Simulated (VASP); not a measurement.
# CdO (I4/mmm) in VASP: relaxation of the atoms with LDA

Aim: the relaxation of the atoms of CdO with LDA.

Program: VASP 6.6.1. These are calculated values, not measurements. Logs are shortened: lines on timing, memory, paths and dates and some standing lists are left out, and cuts for length are marked.

### Step 1. The cell of the first run

The structure is tetragonal, space group I4/mmm (No. 139). Conventional cell: a = 3.261 Å, b = 3.261 Å, c = 4.704 Å, α = 90.00°, β = 90.00°, γ = 90.00°. Cd (site symmetry 4/mmm) has 6 O at 2.31 to 2.35 Å within 3.0 Å. Within 3.0 Å of O (site symmetry 4/mmm) lie 6 Cd at 2.31 to 2.35 Å.

### Step 2. Relaxation of the atoms, LDA (strained cell)

Contents of INCAR:

```
PREC = Accurate ; ENCUT = 520
EDIFF = 1E-7 ; ISMEAR = 0
SIGMA = 0.1 ; LREAL = F
LASPH = T ; NELM = 120
ALGO = Normal ; ISIF = 2
LWAVE = F ; LCHARG = F
IBRION = 2 ; NSW = 60
EDIFFG = -0.002 ; GGA_COMPAT = F
NELMIN = 4
```

Contents of KPOINTS:

```
regular mesh
0
Gamma
  14 14 14
```

Contents of POSCAR:

```
CdO
1.0
    0.0000000000      2.3062014843      2.3522378863
    2.3062014843      0.0000000000      2.3522378863
    2.3062014843      2.3062014843      0.0000000000
Cd O
1 1
Direct
    0.0000000000      0.0000000000      0.0000000000
    0.5000000000      0.5000000000      0.5000000000
```

Potentials or basis: VASP PAW LDA potentials, release 64 (Cd, O).

The run is started by

```bash
> cat potpaw_LDA.64/Cd/POTCAR potpaw_LDA.64/O/POTCAR > POTCAR
> mpirun -np 1 vasp_std > vasp.out
```

OUTCAR:

```text
PREC = Accurate
   ENCUT = 520
   EDIFF = 1E-7
   ISMEAR = 0
   LREAL = F
   LASPH = T
   NELM = 120
   ISIF = 2
   IBRION = 2
   NSW = 60
   EDIFFG = -0.002
   NELMIN = 4

 ion  position               nearest neighbor table
   1  0.000  0.000  0.000-   2 2.31   2 2.31   2 2.31   2 2.31   2 2.35   2 2.35
   2  0.500  0.500  0.500-   1 2.31   1 2.31   1 2.31   1 2.31   1 2.35   1 2.35

  LATTYP: Found a body centered tetragonal cell.
 ALAT       =     3.2614614167
 C/A-ratio  =     1.4424440984

  Lattice vectors:

 A1 = (  -2.3062014843,   0.0000000000,   2.3522378863)
 A2 = (   2.3062014843,   0.0000000000,   2.3522378863)
 A3 = (   0.0000000000,   2.3062014843,  -2.3522378863)

Analysis of symmetry for initial positions (statically):
=====================================================================
 Subroutine PRICEL returns:
 Original cell was already a primitive cell.

 Routine SETGRP: Setting up the symmetry group for a
 body centered tetragonal supercell.

 Subroutine GETGRP returns: Found 16 space group operations
 (whereof 16 operations were pure point group operations)
 out of a pool of 16 trial point group operations.

The static configuration has the point symmetry D_4h.

Analysis of symmetry for dynamics (positions and initial velocities):
=====================================================================
 Subroutine PRICEL returns:
 Original cell was already a primitive cell.

 Routine SETGRP: Setting up the symmetry group for a
 body centered tetragonal supercell.

 Subroutine GETGRP returns: Found 16 space group operations
 (whereof 16 operations were pure point group operations)
 out of a pool of 16 trial point group operations.

The dynamic configuration has the point symmetry D_4h.

 Subroutine INISYM returns: Found 16 space group operations
 (whereof 16 operations are pure point group operations),
 and found     1 'primitive' translations

----------------------------------------------------------------------------------------

                                     Primitive cell

  volume of cell :      25.0211

  direct lattice vectors                    reciprocal lattice vectors
     0.000000000  2.306201484  2.352237886    -0.216806729  0.216806729  0.212563535
     2.306201484  0.000000000  2.352237886     0.216806729 -0.216806729  0.212563535
     2.306201484  2.306201484  0.000000000     0.216806729  0.216806729 -0.212563535

  length of vectors
     3.294174913  3.294174913  3.261461417     0.373086547  0.373086547  0.373086547

  position of ions in fractional coordinates (direct lattice)
     0.000000000  0.000000000  0.000000000
     0.500000000  0.500000000  0.500000000

  ion indices of the primitive-cell ions
   primitive index   ion index
                 1           1
                 2           2

----------------------------------------------------------------------------------------

 KPOINTS: regular mesh

Automatic generation of k-mesh.
 Grid dimensions read from file:
 generate k-points for:   14   14   14

 Generating k-lattice:

  Cartesian coordinates                     Fractional coordinates (reciprocal lattice)
    -0.015486195  0.015486195  0.015183110     0.071428571 -0.000000000  0.000000000
     0.015486195 -0.015486195  0.015183110    -0.000000000  0.071428571  0.000000000
     0.015486195  0.015486195 -0.015183110     0.000000000  0.000000000  0.071428571

  Length of vectors
     0.026649039  0.026649039  0.026649039

  Shift w.r.t. Gamma in fractional coordinates (k-lattice)
     0.000000000  0.000000000  0.000000000

 Subroutine IBZKPT returns following result:
 ===========================================

 Found    244 irreducible k-points:

 Following reciprocal coordinates:
            Coordinates               Weight
  0.000000  0.000000  0.000000      1.000000
  0.071429  0.000000  0.000000      8.000000
  0.142857  0.000000  0.000000      8.000000
  0.214286  0.000000  0.000000      8.000000
  0.285714  0.000000  0.000000      8.000000
  0.357143  0.000000  0.000000      8.000000
[... 16 lines left out ...]
  0.214286  0.142857  0.000000      8.000000
  0.285714  0.142857  0.000000      8.000000
 [... further k-points ...]
   k-points           NKPTS =    244   k-points in BZ     NKDIM =    244   number of bands    NBANDS=     13
   number of dos      NEDOS =    301   number of ions     NIONS =      2
   total plane-waves  NPLWV =  13824
   dimension x,y,z NGX =    24 NGY =   24 NGZ =   24
   dimension x,y,z NGXF=    48 NGYF=   48 NGZF=   48
   ions per type =               1   1
   NGX,Y,Z   is equivalent  to a cutoff of  12.11, 12.11, 12.23 a.u.
   NGXF,Y,Z  is equivalent  to a cutoff of  24.22, 24.22, 24.47 a.u.
 SYSTEM =  unknown system
   PREC   = accura    normal or accurate (medium, high low for compatibility)
   ISTART =      0    job   : 0-new  1-cont  2-samecut
   ICHARG =      2    charge: 1-file 2-atom 10-const
   ISPIN  =      1    spin polarized calculation?
   LNONCOLLINEAR =      F non collinear calculations
   LSORBIT =      F    spin-orbit coupling
   LASPH  =      T    aspherical Exc in radial PAW
   ENCUT  =  520.0 eV  38.22 Ry    6.18 a.u.   6.12  6.12  6.06*2*pi/ulx,y,z
   NELM   =    120;   NELMIN=  4; NELMDL= -5     # of ELM steps
   EDIFF  = 0.1E-06   stopping-criterion for ELM
   LREAL  =      F    real-space projection
   EDIFFG = -.2E-02   stopping-criterion for IOM
   NSW    =     60    number of steps for IOM
   IBRION =      2    ionic relax: 0-MD 1-quasi-New 2-CG
   NFREE  =      1    steps in history (QN), initial steepest desc. (CG)
   ISIF   =      2    stress and relaxation
   ISYM   =      2    0-nonsym 1-usesym 2-fastsym
   POTIM  = 0.5000    time-step for ionic-motion
   TEBEG  =    0.0;   TEEND  =   0.0 temperature during run
   PSTRESS=    0.0 pullay stress
   NELECT =      18.0000    total number of electrons
   NUPDOWN=      -1.0000    fix difference up-down
   EMIN   =  10.00;   EMAX   =-10.00  energy-range for DOS
   EFERMI =   0.00;   METHOD = LEGACY
   ISMEAR =     0;   SIGMA  =   0.10  broadening in eV -4-tet -1-fermi 0-gaus
   EFERMI_NEDOS =   21; number of points for ismear=-14 and -15
   IALGO  =     38    algorithm
   IMIX   =      4    mixing-type and parameters
     AMIX     =   0.40;   BMIX     =  1.00
     AMIX_MAG =   1.60;   BMIX_MAG =  1.00
  volume/ion in A,a.u.               =      12.51        84.43
  Fermi-wavevector in a.u.,A,eV,Ry     =   1.466888  2.772017 29.276496  2.151762
  Thomas-Fermi vector in A             =   2.582572
   LORBIT       =      0    0 simple, 1 ext, 2 COOP (PROOUT), +10 PAW based schemes
   GGA     = CA    functional components
   LHFCALC =     F    Hartree Fock is set to
   AEXX    =    0.0000 exact exchange contribution
   IVDW    =     0    specifies the selected vdW correction
   LEPSILON=     F    determine dielectric tensor
   LRPA    =     F    only Hartree local field effects (RPA)
 conjugate gradient relaxation of ions
 non-spin polarized calculation
 Gauss-broadening in eV      SIGMA  =   0.10
  energy-cutoff  :      520.00
  volume of cell :       25.02
 maximum number of plane-waves:       692
   NGX = 13   NGY = 13   NGZ = 13

 number of electron      18.0000004 magnetization

 Free energy of the ion-electron system (eV)
  ---------------------------------------------------
  ext. energy  EPLUGINS =         0.00000000
  ---------------------------------------------------
  free energy    TOTEN  =        -9.33675815 eV

  energy without entropy =       -9.33639775  energy(sigma->0) =       -9.33657795

 E-fermi :   2.2815     XC(G=0): -12.3982

 val. band max:        2.2111976169   @ k =   0.5000   0.0000   0.0000
 cond. band min:       2.3459819323   @ k =   0.0714   0.0000   0.0000
 fundamental gap:      0.1347843154
 Fermi energy:         2.2815288816

 k-point     1 :       0.0000    0.0000    0.0000
  band No.  band energies     occupation
      1     -15.2638      2.00000
      2      -4.6456      2.00000
      3      -4.5932      2.00000
      4      -4.5932      2.00000
      5      -4.3068      2.00000
      6      -4.2603      2.00000
      7       0.6004      2.00000
      8       0.6004      2.00000
      9       0.6879      2.00000
     10       1.7143      2.00000
     11      16.9988      0.00000
     12      19.2736      0.00000
     13      19.2757      0.00000

 k-point     2 :       0.0714    0.0000    0.0000
  band No.  band energies     occupation
      1     -15.2227      2.00000
      2      -4.6510      2.00000
      3      -4.6006      2.00000
      4      -4.5803      2.00000
      5      -4.3480      2.00000
      6      -4.3107      2.00000
      7       0.0665      2.00000
      8       0.6895      2.00000
      9       0.7413      2.00000
     10       2.3460      0.36203
     11      16.3416      0.00000
     12      18.6416      0.00000
     13      18.8295      0.00000

 k-point     3 :       0.1429    0.0000    0.0000
  band No.  band energies     occupation
      1     -15.1051      2.00000
      2      -4.7249      2.00000
      3      -4.6388      2.00000
      4      -4.6027      2.00000
      5      -4.3953      2.00000
      6      -4.3829      2.00000
      7      -0.6923      2.00000
      8       0.9305      2.00000
      9       0.9542      2.00000
     10       3.3319      0.00000
     11      14.7996      0.00000
     12      17.6288      0.00000
     13      17.9313      0.00000
[... 305 lines left out ...]
 k-point    23 :       0.2143    0.1429    0.0000
  band No.  band energies     occupation
      1     -14.9652      2.00000
      2      -4.8921      2.00000
      3      -4.7972      2.00000
      4      -4.5026      2.00000
      5      -4.4448      2.00000
      6      -4.1890      2.00000
      7      -0.7523      2.00000
      8       0.5697      2.00000
      9       0.7228      2.00000
     10       4.5825      0.00000
     11      14.3155      0.00000
     12      15.0021      0.00000
     13      16.6586      0.00000

 k-point    24 :       0.2857    0.1429    0.0000
  band No.  band energies     occupation
      1     -14.8081      2.00000
      2      -5.0647      2.00000
      3      -4.8848      2.00000
      4      -4.6144      2.00000
      5      -4.3588      2.00000
      6      -4.1266      2.00000
      7      -1.2460      2.00000
      8       0.7661      2.00000
      9       1.0434      2.00000
     10       5.3687      0.00000
     11      12.6348      0.00000
     12      14.2337      0.00000
     13      16.0360      0.00000

 [... further k-points ...]

------------------------ aborting loop because EDIFF is reached ----------------------------------------

  FORCE on cell =-STRESS in cart. coord.  units (eV):
  Direction    XX          YY          ZZ          XY          YZ          ZX
  --------------------------------------------------------------------------------------
  -------------------------------------------------------------------------------------
  Total        0.3422615      0.3422615     -0.0501471      0.0000000      0.0000000      0.0000000
  in kB       21.9160782     21.9160782     -3.2110753      0.0000000      0.0000000      0.0000000
  external PRESSURE =      13.5403604 kB  Pullay stress =       0.0000000 kB

 VOLUME and BASIS-vectors are now :
 -----------------------------------------------------------------------------
  energy-cutoff  :      520.00
  volume of cell :       25.02
      direct lattice vectors                 reciprocal lattice vectors
     0.000000000  2.306201484  2.352237886    -0.216806729  0.216806729  0.212563535
     2.306201484  0.000000000  2.352237886     0.216806729 -0.216806729  0.212563535
     2.306201484  2.306201484  0.000000000     0.216806729  0.216806729 -0.212563535

 POSITION                                       TOTAL-FORCE (eV/Angst)
 -----------------------------------------------------------------------------------
      0.00000      0.00000      0.00000         0.000000      0.000000      0.000000
      2.30620      2.30620      2.35224         0.000000      0.000000      0.000000
 -----------------------------------------------------------------------------------
    total drift:                                0.000000     -0.000000     -0.000000

  FREE ENERGIE OF THE ION-ELECTRON SYSTEM (eV)
  ---------------------------------------------------
  free  energy   TOTEN  =        -9.3367581545 eV

  energy  without entropy=       -9.3363977548  energy(sigma->0) =       -9.33657795

 reached required accuracy - stopping structural energy minimisation
```

It took 40 s on 1 thread of Intel Xeon 8259CL, shared host; peak memory 0.19 GiB.

What came out:

```
Free energy             : -9.3368 eV
Pressure after relaxing : 1.4 GPa
Band gap on the k mesh  : zero (bands 9 and 10 overlap by 0.50 eV)
```

Final structure:
```
CELL_PARAMETERS angstrom
0.00000 2.30620 2.35224
2.30620 0.00000 2.35224
2.30620 2.30620 0.00000
ATOMIC_POSITIONS crystal
Cd 0.00000 0.00000 0.00000
O 0.50000 0.50000 0.50000
```

Caveat: the cell differs from its parent crystal (strained cell); semilocal functionals underestimate gaps, and a narrow one can read as zero.

The gap in the log of VASP goes by the Fermi energy; the results here count the filled bands.